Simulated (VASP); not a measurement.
Crystal: Ag.

```
CELL_PARAMETERS angstrom
0.00000 2.04275 2.04275
2.04275 0.00000 2.04275
2.04275 2.04275 0.00000
ATOMIC_POSITIONS crystal
Ag 0.00000 0.00000 0.00000
```

- Program: VASP 6.6.1
- Task: relaxation of cell and atoms
- Functional: PBEsol
- Potentials or basis: VASP PAW PBE potentials, release 64 (Ag)
- Cutoff: 500 eV
- k mesh: 9 × 9 × 9
- Occupations: gaussian, width 0.05 eV
- Spin: no spin polarisation

At the start: pressure -2.9 GPa; volume 17.05 Å³/atom.

How do energy, volume and symmetry change on relaxing?

Over 3 steps the energy falls by 4.2 meV/atom and the volume is 16.60 Å³/atom (-2.6 %); space group Fm-3m (No. 225, to 0.1 Å) before and after.

The path:
```csv
step,energy change (eV),largest force (eV/Å),pressure (GPa),volume (Å³)
1,0.0000,0.0000,-2.92,17.05
2,-0.0019,0.0000,2.39,16.29
3,-0.0042,0.0000,0.00,16.60
```

Final structure:
```
CELL_PARAMETERS angstrom
0.00000 2.02486 2.02486
2.02486 0.00000 2.02486
2.02486 2.02486 0.00000
ATOMIC_POSITIONS crystal
Ag 0.00000 0.00000 0.00000
```

Caveat: the PAW data sets were made with another functional, which shifts forces and pressure a little.

Time and hardware: the PBEsol cell relaxation behind this needed 5.9 s of wall time on one MPI rank of Intel Xeon 8481C. The command was `mpirun -np 1 vasp_std > vasp.out`. The host was shared with other jobs.
